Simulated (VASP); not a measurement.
Set up this calculation in VASP 6.6.1, as the native input.

- Task: single point
- Functional: LDA
- Potentials or basis: VASP PAW LDA potentials, release 64 (Hf_pv, O, H, Al, C)
- Cutoff: 520 eV
- k mesh: 1 × 1 × 1
- Occupations: gaussian, width 0.03 eV
- Spin: no spin polarisation
- Dipole correction: no
- Further INCAR settings: LREAL = Auto; ALGO = Normal; EDIFF = 1e-06; NBANDS = 255; NELMDL = -8

The structure of Hf18AlH11C3O37 lies in POSCAR:

```
Hf18AlH11C3O37
1.0
   10.7763070000      0.0000000000      0.0000000000
    5.3881540000      9.3325560000      0.0000000000
    0.0000000000      0.0000000000     19.8994090000
Hf O H Al C
18 37 11 1 3
Direct
    0.8888890000      0.2222220000      0.1624790000
    0.2222220000      0.2222220000      0.1624790000
    0.5555560000      0.2222220000      0.1624790000
    0.8888890000      0.5555560000      0.1624790000
    0.2222220000      0.5555560000      0.1624790000
    0.5555560000      0.5555560000      0.1624790000
    0.8888890000      0.8888890000      0.1624790000
    0.2222220000      0.8888890000      0.1624790000
    0.5555560000      0.8888890000      0.1624790000
   -0.0046630700      0.0012864400      0.3051007400
    0.3343265800      0.0032145600      0.3049046200
    0.6665171300     -0.0000184600      0.3039123900
   -0.0005125900      0.3338303400      0.3051345300
    0.3305929200      0.3284402900      0.3045403700
    0.6752918200      0.3269466900      0.3045492300
   -0.0002255800      0.6667884000      0.3048902100
    0.3256961900      0.6873245400      0.3091069400
    0.6677207300      0.6685481000      0.3066673400
    0.1100901000      0.4437806900      0.3440260000
    0.4738100800      0.3849976800      0.3613366300
    0.7823609800      0.4404198800      0.3421251600
    0.0952796100      0.7876673300      0.3441200800
    0.4462496200      0.7885232600      0.3384375300
    0.7796024800      0.7762365600      0.3439760900
    0.1110045000      0.1134223800      0.3435279300
    0.4435566100      0.1084083800      0.3438693700
    0.7806110400      0.1079747400      0.3440462300
    0.0000000000      0.0000000000      0.1993260000
    0.3333330000      0.0000000000      0.1993260000
    0.6666670000      0.0000000000      0.1993260000
    0.0000000000      0.3333330000      0.1993260000
    0.3333330000      0.3333330000      0.1993260000
    0.6666670000      0.3333330000      0.1993260000
    0.0000000000      0.6666670000      0.1993260000
    0.3333330000      0.6666670000      0.1993260000
    0.6666670000      0.6666670000      0.1993260000
    0.8889504000      0.2211185500      0.2672778100
    0.2223686900      0.2235790700      0.2671722600
    0.5546192900      0.2237098000      0.2663398800
    0.8887304400      0.5564593000      0.2673130700
    0.2345864900      0.5519909400      0.2732147900
    0.5464286700      0.5499730800      0.2741092500
    0.8856111600      0.8896547500      0.2662659400
    0.2186774100      0.8906247000      0.2688923700
    0.5597495800      0.8898464200      0.2665059700
    0.7777780000      0.7777780000      0.1256320000
    0.1111110000      0.7777780000      0.1256320000
    0.4444440000      0.7777780000      0.1256320000
    0.7777780000      0.1111110000      0.1256320000
    0.1111110000      0.1111110000      0.1256320000
    0.4444440000      0.1111110000      0.1256320000
    0.7777780000      0.4444440000      0.1256320000
    0.1111110000      0.4444440000      0.1256320000
    0.4444440000      0.4444440000      0.1256320000
    0.3352357800      0.6536164000      0.4154213100
    0.2354823800      0.6981060400      0.4294529400
    0.4595228200      0.4212925300      0.4076046900
    0.6739527600      0.6011380800      0.4311473000
    0.5559709000      0.7848811900      0.4557640500
    0.6734662300      0.6547236000      0.5137525400
    0.2251023900      0.7054658600      0.5678138000
    0.3566035900      0.7244611900      0.6117517400
    0.2529493600      0.8507202300      0.5494994500
    0.5909370300      0.3890657400      0.5598342100
    0.6435189200      0.3354151100      0.4768344300
    0.4798541800      0.3556685000      0.5081787600
    0.4546696400      0.6172014100      0.4935568600
    0.6014906000      0.6724460000      0.4709744100
    0.3084196600      0.7355415500      0.5616946300
    0.5489506400      0.4042053800      0.5080138700
```

The input as run:

INCAR

```
PREC = Accurate ; ENCUT = 520
EDIFF = 1E-6 ; ISMEAR = 0
SIGMA = 0.03 ; LREAL = Auto
LASPH = True ; NELM = 120
ALGO = Normal ; ISIF = 2
LWAVE = False ; LCHARG = False
GGA = CA ; NBANDS = 255
GGA_COMPAT = False ; NELMDL = -8
```

KPOINTS

```
Automatic mesh
0
Gamma
  1 1 1
```

Potentials or basis: VASP PAW LDA potentials, release 64 (Hf_pv, O, H, Al, C).

Command:

```bash
$ cat potpaw_LDA.64/Hf_pv/POTCAR potpaw_LDA.64/O/POTCAR potpaw_LDA.64/H/POTCAR potpaw_LDA.64/Al/POTCAR potpaw_LDA.64/C/POTCAR > POTCAR
$ mpirun -np 1 vasp_gam > vasp.out
```

Results of the run:

```
Largest force          : 1.575 eV/Å
Band gap on the k mesh : 2.68 eV
```

Caveat: the k points lie up to 0.67 Å⁻¹ apart; there is no dipole correction, which matters where the two faces differ; spin-orbit coupling is left out, which moves the levels of the heavy elements.

Run time: 32 min on 1 thread of Intel(R) Xeon(R) Platinum 8259CL CPU @ 2.50GHz (Skylake/Cascade Lake), with other jobs on the host, peak memory 1.4 GiB.
